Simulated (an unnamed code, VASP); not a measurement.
## One calculation of CsLa4, two programs

The input INCAR:

```
PREC = Accurate
ENCUT = 520
EDIFF = 1E-6
ISMEAR = 0
SIGMA = 0.1
LREAL = False
LASPH = True
NELM = 100
ALGO = Fast
ISIF = 2
LWAVE = False
LCHARG = True
GGA = PE
LELF = True
LVHAR = True
NBANDS = 34
```

Contents of KPOINTS:

```
regular mesh
0
Gamma
  4 4 4
```

POSCAR

```
CsLa4
1.0
   -3.6142157500      3.6142157500      3.6142157500
    3.6142157500     -3.6142157500      3.6142157500
    3.6142157500      3.6142157500     -3.6142157500
Cs La
1 4
Direct
    0.0000000000      0.0000000000      0.0000000000
    0.5000000000      0.5000000000      0.5000000000
    0.0000000000      0.0000000000      0.5000000000
    0.0000000000      0.5000000000      0.0000000000
    0.5000000000      0.0000000000      0.0000000000
```

Input for the unnamed code:

```yaml
crystal:
  lattice:
    - [-3.61421575, 3.61421575, 3.61421575]
    - [3.61421575, -3.61421575, 3.61421575]
    - [3.61421575, 3.61421575, -3.61421575]
  atoms:
    - { symbol: Cs, position: [0.0, 0.0, 0.0] }
    - { symbol: La, position: [0.5, 0.5, 0.5] }
    - { symbol: La, position: [0.0, 0.0, 0.5] }
    - { symbol: La, position: [0.0, 0.5, 0.0] }
    - { symbol: La, position: [0.5, 0.0, 0.0] }
basis:
  ecutwfc: 420
kpoints:
  mp_grid: { grid: [4, 4, 4] }
hamiltonian:
  xc: pbe
scf:
  occupations: { method: gaussian, width: 0.1 }
  lower_state_search: "off"
output:
  forces: true
  stress: true
  eigenvalues: true
```

Alike in both runs: task single point; functional PBE; k mesh 4 × 4 × 4; occupations gaussian, width 0.1 eV; no spin polarisation.

|  | VASP | unnamed code |
| --- | --- | --- |
| version | VASP 6.6.1 | unnamed code |
| potentials or method | VASP PAW PBE potentials, release 64 (Cs_sv, La) | scalar-relativistic, plane waves, PAW |
| plane-wave cutoff (eV) | 520 | 420 |
| valence electrons in the cell | 53 | 53 |

The unnamed code gave:

```
gap on the k mesh at the Fermi level (eV) : none
pressure (GPa)                            : 2.8
```

Question: What did VASP give for the same quantities?

Answer: gap on the k mesh at the Fermi level (eV): none; pressure (GPa): 3.1.

A gap of «none» marks a metal or a gap that the smearing closes.

Neither program's run includes spin-orbit coupling.

Cost of the runs:

- unnamed code: 3.6 s of wall time on 1 thread of an Arm Neoverse V2, started by `dft run input.yaml --threads 1 --pin off --max-ram 2560MiB --backend cpu --events-out ev --progress --plain --runs-dir out`.

Each run was timed once on a shared host, so it is rough. A run may also have computed things that aren't shown. The unnamed code was a development build.
